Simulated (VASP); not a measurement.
A run of VASP 6.6.1 is set up as follows.

The input POSCAR:

```
LiCl
1.0
    0.0000000000      2.5562025769      2.5562025769
    2.5562025769      0.0000000000      2.5562025769
    2.5562025769      2.5562025769      0.0000000000
Li Cl
1 1
Direct
    0.0000000000      0.0000000000      0.0000000000
    0.5000000000      0.5000000000      0.5000000000
```

The input INCAR.step1:

```
PREC = Accurate
ENCUT = 830
ISMEAR = 0
SIGMA = 0.02
LREAL = False
LASPH = True
NELM = 200
ISPIN = 2
MAGMOM = 2 -2
NBANDS = 16
GGA = PE
ALGO = Normal
EDIFF = 1E-5
LWAVE = True
LCHARG = False
GGA_COMPAT = False
```

Contents of INCAR.step2:

```
PREC = Accurate
ENCUT = 830
EDIFF = 1E-6
ISMEAR = 0
SIGMA = 0.02
LREAL = False
LASPH = True
NELM = 200
ALGO = Normal
ISIF = 2
LWAVE = False
LCHARG = False
ISPIN = 2
MAGMOM = 2 -2
LORBIT = 11
METAGGA = R2SCAN
LMIXTAU = True
NBANDS = 16
ISTART = 1
GGA_COMPAT = False
```

Contents of KPOINTS:

```
regular mesh
0
Gamma
  8 8 8
```

Potentials or basis: VASP PAW PBE potentials, release 64 (Li_sv, Cl).

Launch:

```sh
$ cat potpaw_PBE.64/Li_sv/POTCAR potpaw_PBE.64/Cl/POTCAR > POTCAR
$ cp INCAR.step1 INCAR
$ mpirun -np 1 vasp_std > vasp.out
$ cp INCAR.step2 INCAR
$ mpirun -np 1 vasp_std > vasp.out
```

Question: Estimate the band gap on the k mesh.

Answer: 7.36 eV.

Question: What does it give for the pressure?

Answer: -0.5 GPa.

Question: What does it give for the net moment?

Answer: 0.00 μB per cell.

Caveat: the PAW data sets were made with another functional, which shifts forces and pressure a little. A k mesh can miss the band edges.

Cost: the r2SCAN single point behind this (2 atoms in its input) took 4.1 min on one MPI rank of Intel Xeon 8481C. The host was shared with other jobs, which can slow a run.
